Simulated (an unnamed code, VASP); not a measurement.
**One calculation of MoS2, two programs**

```
Mo S
1.0
     3.22746    0.00000    0.00000
    -1.61373    2.79507    0.00000
     0.00000    0.00000    6.31247
Mo S
1 2
Direct
  0.00000 0.00000 0.50000
  0.66667 0.33333 0.74468
  0.33333 0.66667 0.25532
```

Alike in both runs: task relaxation of cell and atoms; functional r2SCAN; k mesh 9 × 9 × 4; occupations fermi-dirac, width 0.05 eV; no spin polarisation.

|  | VASP | unnamed code |
| --- | --- | --- |
| version | VASP 6.6.1 | unnamed code |
| potentials or method | VASP PAW PBE potentials, release 64 (Mo_sv, S) | unnamed-code PAW |
| plane-wave cutoff (eV) | 600 | 500 |
| valence electrons in the cell | 26 | 26 |

```tsv
	VASP	unnamed code	unnamed code less VASP
gap on the k mesh at the Fermi level, each at its own relaxed structure (eV)	none	none	-
relaxed volume (Å³/atom)	18.70	18.69	-0.009
relaxed length of the cell vector where the two differ most in proportion (Å)	3.220	3.219	-0.0008
```

VASP's potentials were made for PBE, not for r2SCAN. A gap of «none» marks a metal or a gap that the smearing closes.

Noted on the unnamed code's run: the plane-wave basis is chosen anew once the cell has moved, so the energies of steps on either side of that aren't comparable.

How long it took:

- unnamed code: 29 s of wall time on 2 threads of an Arm Neoverse N1, started by `dft run input.yaml --threads 2 --pin off --max-ram 5120MiB --backend cpu --events-out ev --progress --plain --runs-dir out`.

Each run was timed once on a shared host, so it is rough. The unnamed code's time covers its whole relaxation, of 6 steps. The unnamed code was a development build. These times show the scale of the cost.
